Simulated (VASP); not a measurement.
# Ir (C2/m) in VASP: notebook

The runs below take Ir through single point, with LDA.

Program: VASP 6.6.1. These are calculated values, not measurements. Logs are shortened: lines on timing, memory, paths and dates and some standing lists are left out, and cuts for length are marked.

## Step 1: The cell of the first run

It takes space group C2/m (No. 12, monoclinic). The conventional cell has a = 3.811 Å, b = 3.811 Å, c = 3.811 Å, α = 90.00°, β = 90.00°, γ = 90.00°. Within 3.2 Å of Ir (site symmetry m) lie 12 Ir at 2.44 to 2.95 Å.

## Step 2: Single point, LDA (atoms displaced along several vibrational modes)

File INCAR:

```
  ALGO = Fast
  EDIFF = 1E-7
  ENCUT = 520
  ISIF = 2
  ISMEAR = 0
  LASPH = True
  LCHARG = True
  LELF = True
  LREAL = False
  LVHAR = True
  LWAVE = False
  NBANDS = 16
  NELM = 60
  PREC = Accurate
  SIGMA = 0.15
```

File KPOINTS:

```
k-points
0
Gamma
  16 16 12
```

File POSCAR:

```
Ir
1.0
    0.0000000000     -1.9054060557     -1.9054060557
    0.0000000000      1.9054060557     -1.9054060557
    3.8108121114      0.0000000000      0.0000000000
Ir
2
Direct
    0.5251914808      0.4748085192      0.4775375963
   -0.0251914808      0.0251914808      0.0224624037
```

Potentials or basis: VASP PAW LDA potentials, release 64 (Ir).

Started as:

```
cat potpaw_LDA.64/Ir/POTCAR > POTCAR
mpirun -np 1 vasp_std > vasp.out
```

OUTCAR:

```text
EDIFF = 1E-7
   ENCUT = 520
   ISIF = 2
   ISMEAR = 0
   LASPH = True
   LREAL = False
   NELM = 60
   PREC = Accurate

 ion  position               nearest neighbor table
   1  0.525  0.475  0.478-   2 2.44   2 2.58   2 2.58   2 2.69   2 2.72   2 2.82   2 2.82   2 2.95

   2  0.975  0.025  0.022-   1 2.44   1 2.58   1 2.58   1 2.69   1 2.72   1 2.82   1 2.82   1 2.95

  LATTYP: Found a simple tetragonal cell.
 ALAT       =     2.6946510858
 C/A-ratio  =     1.4142135624

  Lattice vectors:

 A1 = (   0.0000000000,  -1.9054060557,  -1.9054060557)
 A2 = (   0.0000000000,   1.9054060557,  -1.9054060557)
 A3 = (   3.8108121114,   0.0000000000,   0.0000000000)

Analysis of symmetry for initial positions (statically):
=====================================================================
 Subroutine PRICEL returns:
 Original cell was already a primitive cell.

 Routine SETGRP: Setting up the symmetry group for a
 simple tetragonal supercell.

 Subroutine GETGRP returns: Found  4 space group operations
 (whereof  2 operations were pure point group operations)
 out of a pool of 16 trial point group operations.

The static configuration has the point symmetry C_1h.
 The point group associated with its full space group is C_2h.

Analysis of symmetry for dynamics (positions and initial velocities):
=====================================================================
 Subroutine PRICEL returns:
 Original cell was already a primitive cell.

 Routine SETGRP: Setting up the symmetry group for a
 simple tetragonal supercell.

 Subroutine GETGRP returns: Found  4 space group operations
 (whereof  2 operations were pure point group operations)
 out of a pool of 16 trial point group operations.

The dynamic configuration has the point symmetry C_1h.
 The point group associated with its full space group is C_2h.

 Subroutine INISYM returns: Found  4 space group operations
 (whereof  2 operations are pure point group operations),
 and found     1 'primitive' translations

----------------------------------------------------------------------------------------

                                     Primitive cell

  volume of cell :      27.6709

  direct lattice vectors                    reciprocal lattice vectors
     0.000000000 -1.905406056 -1.905406056     0.000000000 -0.262411258 -0.262411258
     0.000000000  1.905406056 -1.905406056     0.000000000  0.262411258 -0.262411258
     3.810812111  0.000000000  0.000000000     0.262411258  0.000000000  0.000000000

  length of vectors
     2.694651086  2.694651086  3.810812111     0.371105560  0.371105560  0.262411258

  position of ions in fractional coordinates (direct lattice)
     0.525191481  0.474808519  0.477537596
     0.974808519  0.025191481  0.022462404

  ion indices of the primitive-cell ions
   primitive index   ion index
                 1           1
                 2           2

----------------------------------------------------------------------------------------

 KPOINTS: k-points

Automatic generation of k-mesh.
 Grid dimensions read from file:
 generate k-points for:   16   16   12

 Generating k-lattice:

  Cartesian coordinates                     Fractional coordinates (reciprocal lattice)
     0.000000000 -0.016400704 -0.016400704     0.062500000  0.000000000  0.000000000
     0.000000000  0.016400704 -0.016400704     0.000000000  0.062500000  0.000000000
     0.021867605  0.000000000  0.000000000     0.000000000  0.000000000  0.083333333

  Length of vectors
     0.023194097  0.023194097  0.021867605

  Shift w.r.t. Gamma in fractional coordinates (k-lattice)
     0.000000000  0.000000000  0.000000000

 Subroutine IBZKPT returns following result:
 ===========================================

 Found    826 irreducible k-points:

 Following reciprocal coordinates:
            Coordinates               Weight
  0.000000  0.000000  0.000000      1.000000
  0.062500  0.000000  0.000000      4.000000
  0.125000  0.000000  0.000000      4.000000
  0.187500  0.000000  0.000000      4.000000
  0.250000  0.000000  0.000000      4.000000
  0.312500  0.000000  0.000000      4.000000
[... 16 lines left out ...]
 -0.062500  0.437500  0.000000      4.000000
  0.500000  0.062500  0.000000      4.000000
 [... further k-points ...]
   k-points           NKPTS =    826   k-points in BZ     NKDIM =    826   number of bands    NBANDS=     16
   number of dos      NEDOS =    301   number of ions     NIONS =      2
   total plane-waves  NPLWV =  11200
   dimension x,y,z NGX =    20 NGY =   20 NGZ =   28
   dimension x,y,z NGXF=    40 NGYF=   40 NGZF=   56
   ions per type =               2
   NGX,Y,Z   is equivalent  to a cutoff of  12.34, 12.34, 12.21 a.u.
   NGXF,Y,Z  is equivalent  to a cutoff of  24.68, 24.68, 24.43 a.u.
 SYSTEM =  unknown system
   PREC   = accura    normal or accurate (medium, high low for compatibility)
   ISTART =      0    job   : 0-new  1-cont  2-samecut
   ICHARG =      2    charge: 1-file 2-atom 10-const
   ISPIN  =      1    spin polarized calculation?
   LNONCOLLINEAR =      F non collinear calculations
   LSORBIT =      F    spin-orbit coupling
   LASPH  =      T    aspherical Exc in radial PAW
   ENCUT  =  520.0 eV  38.22 Ry    6.18 a.u.   5.01  5.01  7.09*2*pi/ulx,y,z
   NELM   =     60;   NELMIN=  2; NELMDL= -5     # of ELM steps
   EDIFF  = 0.1E-06   stopping-criterion for ELM
   LREAL  =      F    real-space projection
   EDIFFG = 0.1E-05   stopping-criterion for IOM
   NSW    =      0    number of steps for IOM
   IBRION =     -1    ionic relax: 0-MD 1-quasi-New 2-CG
   NFREE  =      0    steps in history (QN), initial steepest desc. (CG)
   ISIF   =      2    stress and relaxation
   ISYM   =      2    0-nonsym 1-usesym 2-fastsym
   POTIM  = 0.5000    time-step for ionic-motion
   TEBEG  =    0.0;   TEEND  =   0.0 temperature during run
   PSTRESS=    0.0 pullay stress
   NELECT =      18.0000    total number of electrons
   NUPDOWN=      -1.0000    fix difference up-down
   EMIN   =  10.00;   EMAX   =-10.00  energy-range for DOS
   EFERMI =   0.00;   METHOD = LEGACY
   ISMEAR =     0;   SIGMA  =   0.15  broadening in eV -4-tet -1-fermi 0-gaus
   EFERMI_NEDOS =   21; number of points for ismear=-14 and -15
   IALGO  =     68    algorithm
   IMIX   =      4    mixing-type and parameters
     AMIX     =   0.40;   BMIX     =  1.00
     AMIX_MAG =   1.60;   BMIX_MAG =  1.00
  volume/ion in A,a.u.               =      13.84        93.37
  Fermi-wavevector in a.u.,A,eV,Ry     =   1.418485  2.680548 27.376284  2.012100
  Thomas-Fermi vector in A             =   2.539606
   LORBIT       =      0    0 simple, 1 ext, 2 COOP (PROOUT), +10 PAW based schemes
   GGA     = CA    functional components
   LHFCALC =     F    Hartree Fock is set to
   AEXX    =    0.0000 exact exchange contribution
   IVDW    =     0    specifies the selected vdW correction
   LEPSILON=     F    determine dielectric tensor
   LRPA    =     F    only Hartree local field effects (RPA)
 non-spin polarized calculation
 RMM-DIIS sequential band-by-band and
 Gauss-broadening in eV      SIGMA  =   0.15
  energy-cutoff  :      520.00
  volume of cell :       27.67
 maximum number of plane-waves:       776
   NGX = 11   NGY = 11   NGZ = 15

 number of electron      18.0000000 magnetization

 Free energy of the ion-electron system (eV)
  ---------------------------------------------------
  ext. energy  EPLUGINS =         0.00000000
  ---------------------------------------------------
  free energy    TOTEN  =       -20.26296730 eV

  energy without entropy =      -20.24205767  energy(sigma->0) =      -20.25251249

 E-fermi :  10.7998     XC(G=0): -14.2436

 val. band max:       10.7976431251   @ k =   0.3750   0.3750   0.0833
 cond. band min:      10.7999452309   @ k =   0.3125   0.1250   0.1667
 fundamental gap:      0.0023021058
 Fermi energy:        10.7997753382

 k-point     1 :       0.0000    0.0000    0.0000
  band No.  band energies     occupation
      1      -0.6258      2.00000
      2       2.4624      2.00000
      3       2.9810      2.00000
      4       6.4021      2.00000
      5       6.4720      2.00000
      6       6.9450      2.00000
[... 8 lines left out ...]
     15      22.8331      0.00000
     16      25.5243      0.00000

 k-point     2 :       0.0625    0.0000    0.0000
  band No.  band energies     occupation
      1      -0.5063      2.00000
      2       2.5497      2.00000
      3       3.0646      2.00000
      4       6.4105      2.00000
      5       6.4782      2.00000
      6       6.9591      2.00000
[... 8 lines left out ...]
     15      23.1086      0.00000
     16      25.7306      0.00000

 k-point     3 :       0.1250    0.0000    0.0000
  band No.  band energies     occupation
      1      -0.1572      2.00000
      2       2.7659      2.00000
      3       3.3412      2.00000
      4       6.2867      2.00000
      5       6.6010      2.00000
      6       7.0303      2.00000
[... 8 lines left out ...]
     15      23.8877      0.00000
     16      26.2811      0.00000

 k-point     4 :       0.1875    0.0000    0.0000
  band No.  band energies     occupation
      1       0.3937      2.00000
      2       3.0313      2.00000
      3       3.8261      2.00000
      4       6.0703      2.00000
      5       6.7703      2.00000
      6       7.0932      2.00000
[... 8 lines left out ...]
     15      24.9980      0.00000
     16      27.0660      0.00000
[... 324 lines left out ...]
 k-point    22 :       0.4375    0.0625    0.0000
  band No.  band energies     occupation
      1       3.5136      2.00000
      2       4.0894      2.00000
      3       5.2728      2.00000
      4       5.4221      2.00000
      5       5.6017      2.00000
      6       6.5688      2.00000
[... 8 lines left out ...]
     15      25.1143      0.00000
     16      27.4189      0.00000

 k-point    23 :      -0.0625    0.4375    0.0000
  band No.  band energies     occupation
      1       3.5249      2.00000
      2       4.0854      2.00000
      3       5.3066      2.00000
      4       5.4774      2.00000
      5       5.5539      2.00000
      6       6.5371      2.00000
[... 8 lines left out ...]
     15      25.1222      0.00000
     16      27.5595      0.00000

 k-point    24 :       0.5000    0.0625    0.0000
  band No.  band energies     occupation
      1       3.9118      2.00000
      2       4.0621      2.00000
      3       5.1639      2.00000
      4       5.3836      2.00000
      5       5.6628      2.00000
      6       6.3793      2.00000
[... 8 lines left out ...]
     15      25.2523      0.00000
     16      26.9134      0.00000

 [... further k-points ...]

------------------------ aborting loop because EDIFF is reached ----------------------------------------

  FORCE on cell =-STRESS in cart. coord.  units (eV):
  Direction    XX          YY          ZZ          XY          YZ          ZX
  --------------------------------------------------------------------------------------
  -------------------------------------------------------------------------------------
  Total        2.9851463      2.7056145      1.1275113      2.1285695      0.0000000      0.0000000
  in kB      172.8437128    156.6584697     65.2843195    123.2468417      0.0000000      0.0000000
  external PRESSURE =     131.5955007 kB  Pullay stress =       0.0000000 kB

 VOLUME and BASIS-vectors are now :
 -----------------------------------------------------------------------------
  energy-cutoff  :      520.00
  volume of cell :       27.67
      direct lattice vectors                 reciprocal lattice vectors
     0.000000000 -1.905406056 -1.905406056     0.000000000 -0.262411258 -0.262411258
     0.000000000  1.905406056 -1.905406056     0.000000000  0.262411258 -0.262411258
     3.810812111  0.000000000  0.000000000     0.262411258  0.000000000  0.000000000

 POSITION                                       TOTAL-FORCE (eV/Angst)
 -----------------------------------------------------------------------------------
      1.81981     -0.09600     -1.90541         2.882086      1.939236      0.000000
      0.08560     -1.80941     -1.90541        -2.882086     -1.939236      0.000000
 -----------------------------------------------------------------------------------
    total drift:                                0.000000     -0.000000     -0.000000

  FREE ENERGIE OF THE ION-ELECTRON SYSTEM (eV)
  ---------------------------------------------------
  free  energy   TOTEN  =       -20.2629673032 eV

  energy  without entropy=      -20.2420576668  energy(sigma->0) =      -20.25251249
```

Wall time 4 min (1 thread of Intel Xeon Platinum 8488C (Sapphire Rapids), shared host); peak memory 0.39 GiB.

What came out:

```yaml
Free_energy: -20.2630 eV
Pressure: 13.2 GPa
Largest_force: 3.474 eV/Å
Band_gap_on_the_k_mesh: zero (bands 9 and 10 overlap by 2.71 eV)
```

Forces on the atoms (eV/Å):
```
Ir   2.882  1.939  0.000
Ir  -2.882 -1.939  0.000
```

Stress tensor (GPa, compression positive):
```
17.28 12.32  0.00
12.32 15.67  0.00
 0.00  0.00  6.53
```

Caveat: the cell differs from its parent crystal (atoms displaced along several vibrational modes); the stress differs along the axes, from 7 to 17 GPa; spin-orbit coupling is left out, which moves the levels of the heavy elements; forces of over 1 eV/Å act on the atoms, so gaps and moduli don't describe the material at rest.

(Continued in part 2 of 2.)
